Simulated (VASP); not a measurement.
# LaB17N17 (a cell with a defect) in VASP: single point with PBE

Aim: the single point of LaB17N17 (a cell with a defect) with PBE.

Everything below comes from runs of VASP 6.6.1. Logs are shortened: lines on timing, memory, paths and dates and some standing lists are left out, and cuts for length are marked.

## (1) The cell of the first run

The cell holds a defect, 35 atoms: a = 7.465 Å, b = 7.465 Å, c = 6.495 Å, α = 90.00°, β = 90.00°, γ = 120.00°.

## (2) Single point, PBE

INCAR

```
SYSTEM = LaB17N17
PREC = Accurate
ENCUT = 520
EDIFF = 1E-6
ISMEAR = -1
SIGMA = 0.01
LREAL = Auto
LASPH = .TRUE.
NELM = 200
ALGO = Normal
ISIF = 2
LWAVE = .FALSE.
LCHARG = .FALSE.
GGA = PE
NBANDS = 96
NELECT = 144.0
GGA_COMPAT = .FALSE.
LMAXMIX = 6
```

KPOINTS

```
Automatic mesh
0
Gamma
  1 1 1
  0.25 0.25 0.25
```

POSCAR

```
LaB17N17
1.0
    7.4650312800      0.0000000000      0.0000000000
   -3.7325156400      6.4649067300      0.0000000000
    0.0000000000      0.0000000000      6.4954828800
B N La
17 17 1
Direct
    0.0366341769      0.1916726802      0.2142011650
    0.1856771331      0.0999887588      0.9178436939
    0.0384165248      0.5207462599      0.2290524088
    0.3089439816      0.5119602089      0.7979083458
    0.0354353526      0.8464846020      0.2092748184
    0.3074972480      0.8382337482      0.7489152215
    0.3769276973      0.1895994871      0.2273929479
    0.7041689648      0.1039897446      0.6358800533
    0.3717337049      0.5224114038      0.2520380748
    0.3708846707      0.8511773224      0.2411458900
    0.6416890193      0.8260993117      0.7701219590
    0.7066201867      0.1880591710      0.2271081346
    0.9894109435      0.1732966997      0.7341126269
    0.7078148281      0.5228505439      0.2373566413
    0.9924415084      0.5156205865      0.6779617592
    0.7041930301      0.8521598578      0.2362734270
    0.9745048354      0.8286119543      0.7225995491
    0.1947646623      0.2809625994      0.8136692987
    0.1509360172      0.0774775292      0.1573923015
    0.2045867406      0.6176929021      0.7322156163
    0.1487097367      0.4092537001      0.2406012038
    0.1982265891      0.9482102768      0.7871453277
    0.1492739701      0.7431341550      0.2318689815
    0.4824041923      0.0763172650      0.2348647557
    0.5261279114      0.6202463806      0.8295472561
    0.4827844417      0.4085180360      0.2545658314
    0.5333405669      0.9457522367      0.7195759093
    0.4827784862      0.7435763888      0.2567904544
    0.8870920112      0.2844747924      0.6605507365
    0.8163302651      0.0762204345      0.2290330107
    0.8817612617      0.6210844437      0.6616749023
    0.8149358266      0.4095268672      0.2113853620
    0.8675540737      0.9467596758      0.7439463839
    0.8169766823      0.7438783266      0.2257182456
    0.5702264708      0.3549226765      0.7569064673
```

Potentials or basis: VASP PAW PBE potentials, release 64 (B, N, La).

Run with:

```
> cat potpaw_PBE.64/B/POTCAR potpaw_PBE.64/N/POTCAR potpaw_PBE.64/La/POTCAR > POTCAR
> mpirun -np 1 vasp_std > vasp.out
```

OUTCAR:

```text
SYSTEM = LaB17N17
   PREC = Accurate
   ENCUT = 520
   EDIFF = 1E-6
   ISMEAR = -1
   LREAL = Auto
   LASPH = .TRUE.
   NELM = 200
   ISIF = 2
   GGA = PE
   NELECT = 144.0

 ion  position               nearest neighbor table
   1  0.037  0.192  0.214-  21 1.42  30 1.43  19 1.52
   2  0.186  0.100  0.918-  22 1.46  18 1.48  19 1.57  13 2.16  35 2.74
   3  0.038  0.521  0.229-  21 1.44  23 1.44  32 1.45
   4  0.309  0.512  0.798-  25 1.42  20 1.42  18 1.50  35 2.75
   5  0.035  0.846  0.209-  23 1.41  34 1.42  19 1.53
   6  0.307  0.838  0.749-  20 1.43  22 1.44  27 1.47
   7  0.377  0.190  0.227-  24 1.42  26 1.43  19 1.53
   8  0.704  0.104  0.636-  27 1.35  29 1.37  13 2.03  11 2.08  35 2.65
   9  0.372  0.522  0.252-  28 1.43  21 1.44  26 1.45
  10  0.371  0.851  0.241-  28 1.42  23 1.43  24 1.46
  11  0.642  0.826  0.770-  25 1.39  33 1.47  27 1.51   8 2.08
  12  0.707  0.188  0.227-  30 1.43  32 1.44  24 1.45
  13  0.989  0.173  0.734-  18 1.43  29 1.46  33 1.47   8 2.03   2 2.16
  14  0.708  0.523  0.237-  34 1.43  32 1.44  26 1.46
  15  0.992  0.516  0.678-  31 1.40  20 1.42  29 1.50  35 2.80
  16  0.704  0.852  0.236-  34 1.43  28 1.44  30 1.45
  17  0.975  0.829  0.723-  31 1.40  33 1.46  22 1.51
  18  0.195  0.281  0.814-  13 1.43   2 1.48   4 1.50  35 2.60
  19  0.151  0.077  0.157-   1 1.52   7 1.53   5 1.53   2 1.57
  20  0.205  0.618  0.732-  15 1.42   4 1.42   6 1.43
  21  0.149  0.409  0.241-   1 1.42   3 1.44   9 1.44
  22  0.198  0.948  0.787-   6 1.44   2 1.46  17 1.51
  23  0.149  0.743  0.232-   5 1.41  10 1.43   3 1.44
  24  0.482  0.076  0.235-   7 1.42  12 1.45  10 1.46
  25  0.526  0.620  0.830-  11 1.39   4 1.42  35 2.21
  26  0.483  0.409  0.255-   7 1.43   9 1.45  14 1.46
  27  0.533  0.946  0.720-   8 1.35   6 1.47  11 1.51
  28  0.483  0.744  0.257-  10 1.42   9 1.43  16 1.44
  29  0.887  0.284  0.661-   8 1.37  13 1.46  15 1.50
  30  0.816  0.076  0.229-   1 1.43  12 1.43  16 1.45
  31  0.882  0.621  0.662-  17 1.40  15 1.40  35 2.26
  32  0.815  0.410  0.211-  14 1.44  12 1.44   3 1.45
  33  0.868  0.947  0.744-  17 1.46  13 1.47  11 1.47
  34  0.817  0.744  0.226-   5 1.42  16 1.43  14 1.43
  35  0.570  0.355  0.757-  25 2.21  31 2.26  18 2.60   8 2.65   2 2.74   4 2.75  15 2.80

  LATTYP: Found a hexagonal cell.
 ALAT       =     7.4650312800
 C/A-ratio  =     0.8701213212

  Lattice vectors:

 A1 = (   7.4650312800,   0.0000000000,   0.0000000000)
 A2 = (  -3.7325156400,   6.4649067300,   0.0000000000)
 A3 = (   0.0000000000,   0.0000000000,   6.4954828800)

Analysis of symmetry for initial positions (statically):
=====================================================================
 Subroutine PRICEL returns:
 Original cell was already a primitive cell.

 Routine SETGRP: Setting up the symmetry group for a
[... 169 lines left out ...]
   EDIFFG = 0.1E-04   stopping-criterion for IOM
   NSW    =      0    number of steps for IOM
[... 5 lines left out ...]
   TEBEG  =    0.0;   TEEND  =   0.0 temperature during run
   PSTRESS=    0.0 pullay stress
   NELECT =     144.0000    total number of electrons
   NUPDOWN=      -1.0000    fix difference up-down
   EMIN   =  10.00;   EMAX   =-10.00  energy-range for DOS
   EFERMI =   0.00;   METHOD = LEGACY
   ISMEAR =    -1;   SIGMA  =   0.01  broadening in eV -4-tet -1-fermi 0-gaus
   EFERMI_NEDOS =   21; number of points for ismear=-14 and -15
   IALGO  =     38    algorithm
   IMIX   =      4    mixing-type and parameters
     AMIX     =   0.40;   BMIX     =  1.00
     AMIX_MAG =   1.60;   BMIX_MAG =  1.00
  volume/ion in A,a.u.               =       8.96        60.44
  Fermi-wavevector in a.u.,A,eV,Ry     =   1.263166  2.387038 21.709310  1.595589
  Thomas-Fermi vector in A             =   2.396537
   LORBIT       =      0    0 simple, 1 ext, 2 COOP (PROOUT), +10 PAW based schemes
   GGA     = PE    functional components
   LHFCALC =     F    Hartree Fock is set to
   AEXX    =    0.0000 exact exchange contribution
   IVDW    =     0    specifies the selected vdW correction
   LEPSILON=     F    determine dielectric tensor
   LRPA    =     F    only Hartree local field effects (RPA)
 non-spin polarized calculation
  energy-cutoff  :      520.00
  volume of cell :      313.48
 maximum number of plane-waves:      8452
   NGX = 27   NGY = 27   NGZ = 25

 number of electron     143.9999999 magnetization

 Free energy of the ion-electron system (eV)
  ---------------------------------------------------
  ext. energy  EPLUGINS =         0.00000000
  ---------------------------------------------------
  free energy    TOTEN  =      -312.38620041 eV

  energy without entropy =     -312.38620041  energy(sigma->0) =     -312.38620041

 E-fermi :   3.7341     XC(G=0): -10.3278

 val. band max:        3.4112558890   @ k =  -0.2500   0.5000   0.2500
 cond. band min:       6.1004198205   @ k =  -0.2500   0.5000   0.2500
 fundamental gap:      2.6891639315
 Fermi energy:         3.7340746729

 k-point     1 :       0.2500    0.2500    0.2500
  band No.  band energies     occupation
      1     -27.1172      2.00000
      2     -14.7159      2.00000
      3     -14.3398      2.00000
      4     -13.9126      2.00000
      5     -13.5170      2.00000
      6     -13.2838      2.00000
[... 511 lines left out ...]
     83       8.2049      0.00000
     84       8.3585      0.00000
 [bands above 84 left out]

------------------------ aborting loop because EDIFF is reached ----------------------------------------

  FORCE on cell =-STRESS in cart. coord.  units (eV):
  Direction    XX          YY          ZZ          XY          YZ          ZX
  --------------------------------------------------------------------------------------
  -------------------------------------------------------------------------------------
  Total        6.3886189     -5.2251399    -21.2604871     -1.3799900      0.2343189      0.5834061
  in kB       32.6521834    -26.7056507   -108.6621905     -7.0531186      1.1976022      2.9817843
  external PRESSURE =     -34.2385526 kB  Pullay stress =       0.0000000 kB

 VOLUME and BASIS-vectors are now :
 -----------------------------------------------------------------------------
  energy-cutoff  :      520.00
  volume of cell :      313.48
      direct lattice vectors                 reciprocal lattice vectors
     7.465031280  0.000000000  0.000000000     0.133957912  0.077340636  0.000000000
    -3.732515640  6.464906730  0.000000000     0.000000000  0.154681273  0.000000000
     0.000000000  0.000000000  6.495482880     0.000000000  0.000000000  0.153953142

 POSITION                                       TOTAL-FORCE (eV/Angst)
 -----------------------------------------------------------------------------------
     -0.44195      1.23915      1.39134        -0.173563      0.056989      0.042464
      1.01288      0.64642      5.96184        -0.125061     -0.171826      0.113343
     -1.65691      3.36658      1.48781        -0.188862      0.130338     -0.043685
      0.39538      3.30978      5.18280         0.124922     -0.106025      0.083262
     -2.89499      5.47244      1.35934        -0.097155      0.070640     -0.036602
     -0.83324      5.41910      4.86457         0.130580     -0.049033      0.024532
[... 27 lines left out ...]
      3.32222      4.80910      1.46615         0.092241     -0.052351     -0.000829
      2.93200      2.29454      4.91647         0.170484     -0.049371     -0.049606
 -----------------------------------------------------------------------------------
    total drift:                               -0.000105      0.007513     -0.001099

  FREE ENERGIE OF THE ION-ELECTRON SYSTEM (eV)
  ---------------------------------------------------
  free  energy   TOTEN  =      -312.3862004139 eV

  energy  without entropy=     -312.3862004139  energy(sigma->0) =     -312.38620041
```

Run time: 7.5 min. Hardware: 1 thread of Intel Xeon (Emerald Rapids), shared host; peak memory 0.45 GiB.

What came out:

* Free energy: -312.3862 eV
* Largest force: 0.341 eV/Å

Forces on the atoms (eV/Å):
```
B   -0.174  0.057  0.042
B   -0.125 -0.172  0.113
B   -0.189  0.130 -0.044
B    0.125 -0.106  0.083
B   -0.097  0.071 -0.037
B    0.131 -0.049  0.025
B   -0.095  0.074  0.015
B   -0.113  0.023  0.071
B   -0.230  0.093  0.005
B   -0.137  0.095  0.001
B    0.327 -0.072 -0.025
B   -0.195  0.065 -0.038
B    0.140 -0.132  0.045
B   -0.075  0.074  0.054
B    0.113 -0.095  0.060
B   -0.174  0.096  0.018
B    0.338 -0.004 -0.050
N   -0.023  0.138 -0.151
N    0.121 -0.001 -0.037
N   -0.147  0.042  0.129
N    0.261 -0.067 -0.013
N   -0.142  0.071  0.064
N    0.099 -0.171 -0.015
N    0.171  0.017 -0.013
N   -0.126  0.108 -0.082
N    0.104 -0.146  0.006
N   -0.123  0.068  0.032
N    0.246 -0.124 -0.003
N   -0.128  0.103 -0.050
N    0.196 -0.096 -0.015
N   -0.261 -0.020 -0.128
N    0.147 -0.069  0.007
N   -0.228  0.100 -0.020
N    0.092 -0.052 -0.001
La   0.170 -0.049 -0.050
```

Caveat: the cell carries a net charge on a neutralising background, which shifts energy and pressure; the cell is charged against a uniform background, so pressure and absolute levels hang on convention; spin-orbit coupling is left out, which moves the levels of the heavy elements.
